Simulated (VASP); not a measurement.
Write the native input for VASP 6.6.1 that does the following.

```yaml
Task: single point
Functional: PBE
Potentials_or_basis: VASP PAW PBE potentials, release 64 (Pr, H, Ir)
Cutoff: 690 eV
k_mesh: 6 × 6 × 4
Occupations: gaussian, width 0.1 eV
Spin: no spin polarisation
Dipole_correction: no
Second_try: not_converged
Further_INCAR_settings: ALGO = All; EDIFF = 1e-06; NBANDS = 20
```

The structure of PrH2Ir lies in POSCAR:

```
PrH2Ir
1.0
    3.7940111530      0.0000000000      0.0000000000
   -1.8970055765      3.2857100407      0.0000000000
    0.0000000000      0.0000000000      5.6895941080
Pr H Ir
1 2 1
Direct
    0.0000000000      0.0000000000      0.5000000000
    0.3333333333      0.6666666667      0.5000000000
    0.6666666667      0.3333333333      0.5000000000
    0.0000000000      0.0000000000      0.0000000000
```

The cell was generated, and may not be a known phase.

The input as run:

INCAR

```
SYSTEM = PrH2Ir
PREC = Accurate
ENCUT = 690
EDIFF = 1E-6
ISMEAR = 0
SIGMA = 0.1
LREAL = .False.
LASPH = .True.
NELM = 300
ALGO = All
ISIF = 2
LWAVE = .False.
LCHARG = .True.
GGA = PE
LVHAR = .True.
NBANDS = 20
GGA_COMPAT = .False.
LMAXMIX = 6
ISEARCH = 1
KPAR = 4
```

KPOINTS

```
Automatic mesh
0
Gamma
  6 6 4
  0 0 0
```

Potentials or basis: VASP PAW PBE potentials, release 64 (Pr, H, Ir).

Run with:

```bash
$ cat potpaw_PBE.64/Pr/POTCAR potpaw_PBE.64/H/POTCAR potpaw_PBE.64/Ir/POTCAR > POTCAR
$ mpirun -np 4 vasp_std > vasp.out
```

Results of the run:

- Pressure: -9.6 GPa
- Band gap on the k mesh: zero (bands 12 and 13 overlap by 0.04 eV)

Caveat: the stress differs along the axes, from -17 to -6 GPa; spin-orbit coupling is left out, which moves the levels of the heavy elements; semilocal functionals describe open f shells poorly, which spoils levels, moments and volumes.

Run time: 2.7 min on 4 MPI ranks on Intel(R) Xeon(R) Platinum 8559C (Emerald Rapids), on a shared host, peak memory 0.31 GiB a rank.
